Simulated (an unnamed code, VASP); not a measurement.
Two plane-wave programs on LiBr

The input INCAR:

```
SYSTEM = LiBr
PREC = Accurate
ENCUT = 750
EDIFF = 1E-6
ISMEAR = 0
SIGMA = 0.05
LREAL = .False.
LASPH = .True.
NELM = 120
ALGO = Normal
ISIF = 2
LWAVE = .False.
LCHARG = .False.
GGA = PS
NBANDS = 12
GGA_COMPAT = .False.
```

Contents of KPOINTS:

```
regular mesh
0
Gamma
  8 8 8
  0 0 0
```

File POSCAR:

```
LiBr
1.0
    0.0000000000      2.8102937430      2.8102937430
    2.8102937430      0.0000000000      2.8102937430
    2.8102937430      2.8102937430      0.0000000000
Li Br
1 1
Direct
    0.0000000000      0.0000000000      0.0000000000
    0.5000000000      0.5000000000      0.5000000000
```

Input for the unnamed code:

```yaml
crystal:
  lattice:
    - [0.0, 2.810293743, 2.810293743]
    - [2.810293743, 0.0, 2.810293743]
    - [2.810293743, 2.810293743, 0.0]
  atoms:
    - { symbol: Li, position: [0.0, 0.0, 0.0] }
    - { symbol: Br, position: [0.5, 0.5, 0.5] }
basis:
  ecutwfc: 520.0
kpoints:
  mp_grid: { grid: [8, 8, 8] }
hamiltonian:
  xc: pbesol
  pseudopotentials: { kind: paw }
scf:
  occupations: { method: gaussian, width: 0.05 }
output:
  forces: true
  stress: true
  eigenvalues: true
```

Alike in both runs: task single point; functional PBEsol; k mesh 8 × 8 × 8; occupations gaussian, width 0.05 eV; no spin polarisation.

|  | VASP | unnamed code |
| --- | --- | --- |
| version | VASP 6.6.1 | unnamed code |
| potentials or method | VASP PAW PBE potentials, release 64 (Li_sv, Br), cutoff 750 eV | scalar-relativistic, plane waves, PAW |
| valence electrons in the cell | 10 | 10 |

|  | VASP | unnamed code | unnamed code less VASP |
| --- | --- | --- | --- |
| gap on the k mesh at the Fermi level (eV) | 4.51 | 4.51 | -0.002 |
| least direct gap on the mesh (eV) | 4.51 | 4.51 | -0.002 |
| pressure (GPa) | -2.6 | -2.6 | +0.02 |

VASP's potentials were made for PBE, not for PBEsol.

How long it took:

- unnamed code: 2.2 s of wall time on 1 thread of an Arm Neoverse N1, started by `dft run input.yaml --threads 1 --pin off --max-ram 2048MiB --backend cpu --events-out ev --progress --plain --runs-dir out`.

Each run was timed once on a shared host, so it is rough. A time includes anything else that the run computed. The unnamed code was a development build.
